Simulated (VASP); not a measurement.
Wanted: the native input for a VASP 6.6.1 run.

```yaml
Task: single point
Functional: PBE
Potentials_or_basis: VASP PAW PBE potentials, release 64 (Ga_d, P)
Cutoff: 500 eV
k_mesh: 8 × 8 × 8
Occupations: gaussian, width 0.01 eV
Spin: no spin polarisation
Dipole_correction: no
Further_INCAR_settings: ALGO = Normal; EDIFF = 1e-06; NBANDS = 16
```

The structure of GaP lies in POSCAR:

```
GaP
1.0
    0.0000000000      2.7345032545      2.7345032545
    2.7345032545      0.0000000000      2.7345032545
    2.7345032545      2.7345032545      0.0000000000
Ga P
1 1
Direct
    0.0000000000      0.0000000000      0.0000000000
    0.2500000000      0.2500000000      0.2500000000
```

These files were run (other wordings do the same):

INCAR

```
PREC = Accurate
ENCUT = 500
EDIFF = 1E-6
ISMEAR = 0
SIGMA = 0.01
LREAL = False
LASPH = True
NELM = 120
ALGO = Normal
ISIF = 2
LWAVE = False
LCHARG = False
GGA = PE
NBANDS = 16
GGA_COMPAT = False
```

KPOINTS

```
regular mesh
0
Gamma
  8 8 8
```

Potentials or basis: VASP PAW PBE potentials, release 64 (Ga_d, P).

Launch:

```sh
$ cat potpaw_PBE.64/Ga_d/POTCAR potpaw_PBE.64/P/POTCAR > POTCAR
$ mpirun -np 1 vasp_std > vasp.out
```

Results of the run:

| Property | Result |
| --- | --- |
| Pressure | 1.5 GPa |
| Band gap on the k mesh | 1.64 eV (least direct gap 1.74 eV) |

Run time: 20 s on 1 thread of Intel(R) Xeon(R) Processor (Emerald Rapids), on a shared host, peak memory 0.16 GiB.
